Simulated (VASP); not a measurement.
Here is a VASP 6.6.1 calculation.

POSCAR

```
GaN
1.0
    3.0852187653      0.0000000000      0.0000000000
   -1.5426093826      2.6718778270      0.0000000000
    0.0000000000      0.0000000000     24.6000000000
Ga N
1 1
Direct
    0.3333333333      0.6666666667      0.3333333333
    0.6666666667      0.3333333333      0.3333333333
```

The input INCAR.step1:

```
ALGO = Normal
DIPOL = 0.5 0.5 0.333
EDIFF = 1E-5
ENCUT = 580
GGA = PE
GGA_COMPAT = F
IDIPOL = 3
ISMEAR = 0
LASPH = T
LCHARG = F
LDIPOL = T
LREAL = F
LWAVE = T
NBANDS = 16
NELM = 120
NELMDL = -8
PREC = Accurate
SIGMA = 0.01
```

File INCAR.step2:

```
ALGO = Normal
DIPOL = 0.5 0.5 0.333
EDIFF = 1E-6
ENCUT = 580
GGA_COMPAT = F
IDIPOL = 3
ISIF = 2
ISMEAR = 0
ISTART = 1
LASPH = T
LCHARG = F
LDIPOL = T
LMIXTAU = T
LREAL = F
LWAVE = F
METAGGA = R2SCAN
NBANDS = 16
NELM = 120
PREC = Accurate
SIGMA = 0.01
```

File KPOINTS:

```
k-points
0
Gamma
  12 12 1
```

Potentials or basis: VASP PAW PBE potentials, release 64 (Ga_d, N).

The run is started by

```console
$ cat potpaw_PBE.64/Ga_d/POTCAR potpaw_PBE.64/N/POTCAR > POTCAR
$ cp INCAR.step1 INCAR
$ mpirun -np 1 vasp_std > vasp.out
$ cp INCAR.step2 INCAR
$ mpirun -np 1 vasp_std > vasp.out
```

Q: Estimate the band gap on the k mesh.

A: 3.12 eV.

Caveat: the cell differs from its parent crystal (strain -3.0%).

The r2SCAN single point behind this (2 atoms in its input) needed 6.4 min on one MPI rank of Intel Xeon 8481C. The host was shared, so the time is rough.
